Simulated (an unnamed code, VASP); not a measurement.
## Two plane-wave programs on KP5

```
K P
1.0
     5.82341    0.00000    0.00000
    -2.91171    5.04322    0.00000
     0.00000    0.00000    4.85209
K P
1 5
Direct
  0.00000 0.00000 0.00000
  0.50000 0.00000 0.50000
  0.50000 0.50000 0.50000
  0.00000 0.50000 0.50000
  0.33333 0.66667 0.00000
  0.66667 0.33333 0.00000
```

Change from the starting cell: species swapped into the GdRh5 type (P6/mmm, No. 191).

Alike in both runs: task relaxation of cell and atoms; functional PBE; k mesh 3 × 3 × 4; occupations gaussian, width 0.1 eV; no spin polarisation.

|  | VASP | unnamed code |
| --- | --- | --- |
| version | VASP 6.6.1 | unnamed code |
| potentials or method | VASP PAW PBE potentials, release 64 (K_sv, P), cutoff 600 eV | scalar-relativistic, plane waves, PAW |
| valence electrons in the cell | 34 | 34 |

The unnamed code gave:

- gap on the k mesh at the Fermi level, each at its own relaxed structure (eV): none
- relaxed volume (Å³/atom): 18.76
- relaxed cell length with the largest relative difference (Å): 3.432

Q: Estimate VASP's values.

A: gap on the k mesh at the Fermi level, each at its own relaxed structure (eV): none; relaxed volume (Å³/atom): 18.93; relaxed cell length with the largest relative difference (Å): 3.219.

A gap of «none» marks a metal or a gap that the smearing closes. One of these differences is far larger than is usual between the two programs; its cause wasn't traced.

The k mesh is coarse, so the values compare programs but aren't converged. Noted on VASP's run: the volume moved by over 15 %.

Time and hardware:

|  | VASP | unnamed code |
| --- | --- | --- |
| wall time | not given | 18 s |
| run on | 1 core | 1 thread |
| processor | AMD EPYC 9R45 (Zen 5) | Intel Xeon Platinum 8375C (Ice Lake) |
| launch command | `mpirun -np 1 vasp_std > vasp.out` | `dft run input.yaml --threads 1 --pin off --max-ram 2048MiB --backend cpu --events-out ev --progress --plain --runs-dir out` |

Each run was timed once on a shared host, so it is rough. The unnamed code's time covers its whole relaxation, of 11 steps. The unnamed code was a development build.
